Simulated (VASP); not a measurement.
Here is a VASP 6.6.1 calculation.

POSCAR

```
RaTe
1.0
    4.3454080556      0.0000000000      0.0000000000
    0.0000000000      4.3454080556      0.0000000000
    0.0000000000      0.0000000000      4.3454080556
Ra Te
1 1
Direct
    0.0000000000      0.0000000000      0.0000000000
    0.5000000000      0.5000000000      0.5000000000
```

Contents of INCAR.step1:

```
SYSTEM = RaTe
PREC     = Accurate       ! precision mode
ENCUT    = 520            ! plane-wave cutoff, eV
ISMEAR   = 0              ! smearing method
SIGMA    = 0.05           ! smearing width, eV
LREAL    = .FALSE.        ! projectors in reciprocal space
LASPH    = .TRUE.         ! aspherical terms in the spheres
NELM     = 100            ! most SCF steps
NBANDS   = 15             ! bands
GGA      = PE             ! functional
ALGO     = Normal         ! electronic algorithm
EDIFF    = 1E-4           ! SCF threshold, eV
LWAVE    = .TRUE.         ! write WAVECAR
LCHARG   = .FALSE.        ! write CHGCAR
```

INCAR.step2

```
SYSTEM = RaTe
PREC     = Accurate       ! precision mode
ENCUT    = 520            ! plane-wave cutoff, eV
EDIFF    = 1E-6           ! SCF threshold, eV
ISMEAR   = 0              ! smearing method
SIGMA    = 0.05           ! smearing width, eV
LREAL    = .FALSE.        ! projectors in reciprocal space
LASPH    = .TRUE.         ! aspherical terms in the spheres
NELM     = 100            ! most SCF steps
ALGO     = Normal         ! electronic algorithm
ISIF     = 2              ! what is computed and relaxed
LWAVE    = .FALSE.        ! write WAVECAR
LCHARG   = .FALSE.        ! write CHGCAR
METAGGA  = R2SCAN         ! meta-GGA
LMIXTAU  = .TRUE.       
NBANDS   = 15             ! bands
ISTART   = 1
```

Contents of KPOINTS:

```
Automatic mesh
0
G
  6 6 6
  0 0 0
```

Potentials or basis: VASP PAW PBE potentials, release 64 (Ra_sv, Te).

Command:

```sh
$ cat potpaw_PBE.64/Ra_sv/POTCAR potpaw_PBE.64/Te/POTCAR > POTCAR
$ cp INCAR.step1 INCAR
$ mpirun -np 1 vasp_std > vasp.out
$ cp INCAR.step2 INCAR
$ mpirun -np 1 vasp_std > vasp.out
```

Problem. What does it give for the pressure?

Solution. 0.0 GPa.

Problem. Estimate the band gap on the k mesh.

Solution. 1.60 eV.

Caveat: the PAW data sets were made with another functional, which shifts forces and pressure a little; spin-orbit coupling is left out, which moves the levels of the heavy elements. A k mesh can miss the band edges.

Timing: the r2SCAN single point behind this (2 atoms in its input) took 55 s of wall time on one MPI rank of Intel Xeon Platinum 8488C (Sapphire Rapids). The host was shared with other jobs.
